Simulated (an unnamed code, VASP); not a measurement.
# Two plane-wave programs on VAsS3

```
V As S
1.0
     4.54353    0.00000    0.00000
     0.00000    4.54353    0.00000
     0.00000    0.00000    5.91379
V As S
1 1 3
Direct
  0.00000 0.00000 0.23811
  0.50000 0.50000 0.55435
  0.50000 0.50000 0.91434
  0.00000 0.50000 0.37660
  0.50000 0.00000 0.37660
```

Alike in both runs: functional PBE; k mesh 4 × 4 × 4; occupations gaussian, width 0.1 eV; collinear spin.

The unnamed code relaxed the structure, and its values are those at the end. VASP's run is a single point on that final structure, the one shown.

|  | VASP | unnamed code |
| --- | --- | --- |
| version | VASP 6.6.1 | unnamed code |
| potentials or method | VASP PAW PBE potentials, release 64 (V_sv, As, S) | scalar-relativistic, plane waves, PAW |
| plane-wave cutoff (eV) | 520 | 420 |
| valence electrons in the cell | 36 | 46 |

```csv
,VASP,unnamed code,unnamed code less VASP
gap on the k mesh at the Fermi level (eV),none,none,-
pressure (GPa),0.0,-0.1,-0.04
rms of the force components (eV/Å),0.014,0.006,-0.0078
net moment per atom (μB),0.48,0.48,0.000
size of the moment on the site where the two differ most (μB),2.28,2.07,-0.204
```

Site moments also hang on the region over which each program counts them. A gap of «none» marks a metal or a gap that the smearing closes. VASP's potentials hold 36 valence electrons a cell and the unnamed code's 46, so a difference there can come from the potentials and not from the codes.

Time and hardware:

- unnamed code: 157 s of wall time on 1 thread of an Arm Neoverse V2, started by `dft run input.yaml --threads 1 --pin off --max-ram 2560MiB --backend cpu --events-out ev --progress --plain --runs-dir out`.

Each run was timed once on a host shared with other jobs, which can slow it. The unnamed code's time covers its whole relaxation, of 15 steps. The unnamed code was a development build. These times show the scale of the cost.
